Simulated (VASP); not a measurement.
# IrO2 (P4_2/mnm) in VASP: single point with PBE

Aim: the single point of IrO2 with PBE.

Program: VASP 6.6.1. These are calculated values, not measurements. Logs are shortened: lines on timing, memory, paths and dates and some standing lists are left out, and cuts for length are marked.

## Step 1: The cell of the first run

The structure is tetragonal, space group P4_2/mnm (No. 136). Conventional cell: a = 4.499 Å, b = 4.499 Å, c = 3.240 Å, α = 90.00°, β = 90.00°, γ = 90.00°. Within 2.6 Å of Ir (site symmetry mmm) lie 6 O at 1.97 to 2.02 Å. Within 2.6 Å of O (site symmetry m2m) lie 3 Ir at 1.97 to 2.02 Å and 1 O at 2.42 Å.

## Step 2: Single point, PBE, collinear spin (z stretched by +3 %, then relaxed in part)

INCAR

```
ALGO = Normal
EDIFF = 1E-6
ENCUT = 600
GGA = PE
GGA_COMPAT = False
ISIF = 2
ISMEAR = -1
ISPIN = 2
KPAR = 4
LASPH = True
LCHARG = True
LMAXMIX = 4
LORBIT = 11
LREAL = False
LVHAR = True
LWAVE = False
MAGMOM = 1 1 0 0 0 0
NBANDS = 34
NELM = 200
PREC = Accurate
SIGMA = 0.05
```

KPOINTS

```
k-points
0
Gamma
  10 10 15
```

POSCAR

```
IrO2
1.0
    4.4990000000      0.0000000000      0.0000000000
    0.0000000000      4.4990000000      0.0000000000
    0.0000000000      0.0000000000      3.2403800000
Ir O
2 4
Direct
    0.0000000000      0.0000000000      0.0000000000
    0.5000000000      0.5000000000      0.5000000000
    0.3102017285      0.3102017285      0.0000000000
    0.1897982715      0.8102017285      0.5000000000
    0.6897982715      0.6897982715      0.0000000000
    0.8102017285      0.1897982715      0.5000000000
```

Potentials or basis: VASP PAW PBE potentials, release 64 (Ir, O).

On the command line:

```bash
$ cat potpaw_PBE.64/Ir/POTCAR potpaw_PBE.64/O/POTCAR > POTCAR
$ mpirun -np 4 vasp_std > vasp.out
```

OUTCAR:

```text
EDIFF = 1E-6
   ENCUT = 600
   GGA = PE
   ISIF = 2
   ISMEAR = -1
   ISPIN = 2
   LASPH = True
   LORBIT = 11
   LREAL = False
   NELM = 200
   PREC = Accurate

 ion  position               nearest neighbor table
   1  0.000  0.000  0.000-   3 1.97   5 1.97   4 2.02   6 2.02   4 2.02   6 2.02
   2  0.500  0.500  0.500-   4 1.97   6 1.97   5 2.02   3 2.02   3 2.02   5 2.02
   3  0.310  0.310  0.000-   1 1.97   2 2.02   2 2.02
   4  0.190  0.810  0.500-   2 1.97   1 2.02   1 2.02
   5  0.690  0.690  0.000-   1 1.97   2 2.02   2 2.02
   6  0.810  0.190  0.500-   2 1.97   1 2.02   1 2.02

  LATTYP: Found a simple tetragonal cell.
 ALAT       =     4.4990000000
 C/A-ratio  =     0.7202444988

  Lattice vectors:

 A1 = (   4.4990000000,   0.0000000000,   0.0000000000)
 A2 = (   0.0000000000,   4.4990000000,   0.0000000000)
 A3 = (   0.0000000000,   0.0000000000,   3.2403800000)

Analysis of symmetry for initial positions (statically):
=====================================================================
 Subroutine PRICEL returns:
 Original cell was already a primitive cell.

 Routine SETGRP: Setting up the symmetry group for a
 simple tetragonal supercell.

 Subroutine GETGRP returns: Found 16 space group operations
 (whereof  8 operations were pure point group operations)
 out of a pool of 16 trial point group operations.

The static configuration has the point symmetry D_2h.
 The point group associated with its full space group is D_4h.

Analysis of symmetry for dynamics (positions and initial velocities):
=====================================================================
 Subroutine PRICEL returns:
 Original cell was already a primitive cell.

 Routine SETGRP: Setting up the symmetry group for a
 simple tetragonal supercell.

 Subroutine GETGRP returns: Found 16 space group operations
 (whereof  8 operations were pure point group operations)
 out of a pool of 16 trial point group operations.

The dynamic configuration has the point symmetry D_2h.
 The point group associated with its full space group is D_4h.

Analysis of structural, dynamic, and magnetic symmetry:
=====================================================================
 Subroutine PRICEL returns:
 Original cell was already a primitive cell.

 Routine SETGRP: Setting up the symmetry group for a
 simple tetragonal supercell.

 Subroutine GETGRP returns: Found 16 space group operations
 (whereof  8 operations were pure point group operations)
 out of a pool of 16 trial point group operations.

The overall configuration has the point symmetry D_2h.
 The point group associated with its full space group is D_4h.

 Subroutine INISYM returns: Found 16 space group operations
 (whereof  8 operations are pure point group operations),
 and found     1 'primitive' translations

----------------------------------------------------------------------------------------

                                     Primitive cell

  volume of cell :      65.5885

  direct lattice vectors                    reciprocal lattice vectors
     4.499000000  0.000000000  0.000000000     0.222271616  0.000000000  0.000000000
     0.000000000  4.499000000  0.000000000     0.000000000  0.222271616  0.000000000
     0.000000000  0.000000000  3.240380000     0.000000000  0.000000000  0.308605781

  length of vectors
     4.499000000  4.499000000  3.240380000     0.222271616  0.222271616  0.308605781

  position of ions in fractional coordinates (direct lattice)
     0.000000000  0.000000000  0.000000000
     0.500000000  0.500000000  0.500000000
     0.310201728  0.310201728  0.000000000
     0.189798272  0.810201728  0.500000000
     0.689798272  0.689798272  0.000000000
     0.810201728  0.189798272  0.500000000

  ion indices of the primitive-cell ions
   primitive index   ion index
                 1           1
                 2           2
[... 33 lines left out ...]
  0.000000  0.000000  0.000000      1.000000
  0.100000  0.000000  0.000000      4.000000
  0.200000  0.000000  0.000000      4.000000
  0.300000  0.000000  0.000000      4.000000
  0.400000  0.000000  0.000000      4.000000
  0.500000  0.000000  0.000000      2.000000
[... 16 lines left out ...]
  0.100000  0.000000  0.066667      8.000000
  0.200000  0.000000  0.066667      8.000000
 [... further k-points ...]
   k-points           NKPTS =    168   k-points in BZ     NKDIM =    168   number of bands    NBANDS=     34
   number of dos      NEDOS =    301   number of ions     NIONS =      6
   total plane-waves  NPLWV =  36288
   dimension x,y,z NGX =    36 NGY =   36 NGZ =   28
   dimension x,y,z NGXF=    72 NGYF=   72 NGZF=   56
   ions per type =               2   4
   NGX,Y,Z   is equivalent  to a cutoff of  13.30, 13.30, 14.37 a.u.
   NGXF,Y,Z  is equivalent  to a cutoff of  26.61, 26.61, 28.73 a.u.
 SYSTEM =  unknown system
   PREC   = accura    normal or accurate (medium, high low for compatibility)
   ISTART =      0    job   : 0-new  1-cont  2-samecut
   ICHARG =      2    charge: 1-file 2-atom 10-const
   ISPIN  =      2    spin polarized calculation?
   LNONCOLLINEAR =      F non collinear calculations
   LSORBIT =      F    spin-orbit coupling
   LASPH  =      T    aspherical Exc in radial PAW
   ENCUT  =  600.0 eV  44.10 Ry    6.64 a.u.   8.99  8.99  6.47*2*pi/ulx,y,z
   NELM   =    200;   NELMIN=  2; NELMDL= -5     # of ELM steps
   EDIFF  = 0.1E-05   stopping-criterion for ELM
   LREAL  =      F    real-space projection
   EDIFFG = 0.1E-04   stopping-criterion for IOM
   NSW    =      0    number of steps for IOM
   IBRION =     -1    ionic relax: 0-MD 1-quasi-New 2-CG
   NFREE  =      0    steps in history (QN), initial steepest desc. (CG)
   ISIF   =      2    stress and relaxation
   ISYM   =      2    0-nonsym 1-usesym 2-fastsym
   POTIM  = 0.5000    time-step for ionic-motion
   TEBEG  =    0.0;   TEEND  =   0.0 temperature during run
   PSTRESS=    0.0 pullay stress
   NELECT =      42.0000    total number of electrons
   NUPDOWN=      -1.0000    fix difference up-down
   EMIN   =  10.00;   EMAX   =-10.00  energy-range for DOS
   EFERMI =   0.00;   METHOD = LEGACY
   ISMEAR =    -1;   SIGMA  =   0.05  broadening in eV -4-tet -1-fermi 0-gaus
   EFERMI_NEDOS =   21; number of points for ismear=-14 and -15
   IALGO  =     38    algorithm
   IMIX   =      4    mixing-type and parameters
     AMIX     =   0.40;   BMIX     =  1.00
     AMIX_MAG =   1.60;   BMIX_MAG =  1.00
  volume/ion in A,a.u.               =      10.93        73.77
  Fermi-wavevector in a.u.,A,eV,Ry     =   1.411070  2.666536 27.090820  1.991119
  Thomas-Fermi vector in A             =   2.532959
   LORBIT       =     11    0 simple, 1 ext, 2 COOP (PROOUT), +10 PAW based schemes
   GGA     = PE    functional components
   LHFCALC =     F    Hartree Fock is set to
   AEXX    =    0.0000 exact exchange contribution
   IVDW    =     0    specifies the selected vdW correction
   LEPSILON=     F    determine dielectric tensor
   LRPA    =     F    only Hartree local field effects (RPA)
 spin polarized calculation
  energy-cutoff  :      600.00
  volume of cell :       65.59
 maximum number of plane-waves:      2252
 NGX is ok and might be reduce to    36

 number of electron      42.0000006 magnetization      -0.0209658

 number of electron      42.0000006 magnetization       0.0007395

 Free energy of the ion-electron system (eV)
  ---------------------------------------------------
  ext. energy  EPLUGINS =         0.00000000
  ---------------------------------------------------
  free energy    TOTEN  =       -42.25819851 eV

  energy without entropy =      -42.23291709  energy(sigma->0) =      -42.24555780

 E-fermi :   5.8238     XC(G=0): -11.8835

 val. band max:        5.8150799071   @ k =   0.5000   0.3000   0.0667
 cond. band min:       5.8298458233   @ k =   0.4000   0.2000   0.2667
 fundamental gap:      0.0147659162
 Fermi energy:         5.8238469791

 spin component 1

 k-point     1 :       0.0000    0.0000    0.0000
  band No.  band energies     occupation
      1     -15.1372      1.00000
      2     -13.9784      1.00000
      3     -12.9194      1.00000
      4     -12.9194      1.00000
      5      -3.7046      1.00000
      6      -3.4713      1.00000
[... 853 lines left out ...]
     32      19.0688      0.00000
     33      20.6121      0.00000

 [... further k-points ...]

 spin component 2

 k-point     1 :       0.0000    0.0000    0.0000
  band No.  band energies     occupation
      1     -15.1371      1.00000
      2     -13.9784      1.00000
      3     -12.9193      1.00000
      4     -12.9193      1.00000
      5      -3.7045      1.00000
      6      -3.4712      1.00000
[... 853 lines left out ...]
     32      19.0689      0.00000
     33      20.6122      0.00000

 [... further k-points ...]

 [bands above 33 left out]

------------------------ aborting loop because EDIFF is reached ----------------------------------------

  FORCE on cell =-STRESS in cart. coord.  units (eV):
  Direction    XX          YY          ZZ          XY          YZ          ZX
  --------------------------------------------------------------------------------------
  -------------------------------------------------------------------------------------
  Total        0.8452351      0.8452351     -2.7072751      0.0000000      0.0000000      0.0000000
  in kB       20.6471526     20.6471526    -66.1325157      0.0000000      0.0000000      0.0000000
  external PRESSURE =      -8.2794035 kB  Pullay stress =       0.0000000 kB

 VOLUME and BASIS-vectors are now :
 -----------------------------------------------------------------------------
  energy-cutoff  :      600.00
  volume of cell :       65.59
      direct lattice vectors                 reciprocal lattice vectors
     4.499000000  0.000000000  0.000000000     0.222271616  0.000000000  0.000000000
     0.000000000  4.499000000  0.000000000     0.000000000  0.222271616  0.000000000
     0.000000000  0.000000000  3.240380000     0.000000000  0.000000000  0.308605781

 POSITION                                       TOTAL-FORCE (eV/Angst)
 -----------------------------------------------------------------------------------
      0.00000      0.00000      0.00000         0.000000      0.000000      0.000000
      2.24950      2.24950      1.62019         0.000000      0.000000      0.000000
      1.39560      1.39560      0.00000         0.008148      0.008148      0.000000
      0.85390      3.64510      1.62019        -0.008148      0.008148      0.000000
      3.10340      3.10340      0.00000        -0.008148     -0.008148     -0.000000
      3.64510      0.85390      1.62019         0.008148     -0.008148     -0.000000
 -----------------------------------------------------------------------------------
    total drift:                               -0.000000      0.000000     -0.000000

  FREE ENERGIE OF THE ION-ELECTRON SYSTEM (eV)
  ---------------------------------------------------
  free  energy   TOTEN  =       -42.2581985127 eV

  energy  without entropy=      -42.2329170940  energy(sigma->0) =      -42.24555780

 total charge

# of ion       s       p       d       tot
------------------------------------------
    1        0.609   0.786   6.830   8.225
    2        0.609   0.786   6.830   8.225
    3        1.551   3.438   0.000   4.989
    4        1.551   3.438   0.000   4.989
    5        1.551   3.438   0.000   4.989
    6        1.551   3.438   0.000   4.989
--------------------------------------------------
tot          7.422  15.325  13.660  36.408

 magnetization (x)

# of ion       s       p       d       tot
------------------------------------------
    1        0.000   0.000   0.000   0.000
    2        0.000   0.000   0.000   0.000
    3        0.000   0.000   0.000   0.000
    4        0.000   0.000   0.000   0.000
    5        0.000   0.000   0.000   0.000
    6        0.000   0.000   0.000   0.000
--------------------------------------------------
tot          0.000   0.000   0.000   0.000
```

It took 4.2 min on 4 MPI ranks of Oxide Virtual Turin-like, shared host; peak memory 0.66 GiB.

Results:

```
Free energy                                           : -42.2582 eV
Pressure                                              : -0.8 GPa
Largest force                                         : 0.012 eV/Å
Band gap on the k mesh                                : zero (filled and empty bands overlap)
Net moment                                            : 0.00 μB per cell
Valence electrons inside the program's atomic spheres : Ir 8.22; O 4.99
```

Forces in eV/Å, atoms in the order of the input:
```
Ir   0.000  0.000  0.000
Ir   0.000  0.000  0.000
O    0.008  0.008  0.000
O   -0.008  0.008  0.000
O   -0.008 -0.008  0.000
O    0.008 -0.008  0.000
```

Stress tensor (GPa, compression positive):
```
 2.06  0.00  0.00
 0.00  2.06  0.00
 0.00  0.00 -6.61
```

Caveat: the cell differs from its parent crystal (z stretched by +3 %, then relaxed in part); the stress differs along the axes, from -7 to 2 GPa; spin-orbit coupling is left out, which moves the levels of the heavy elements.
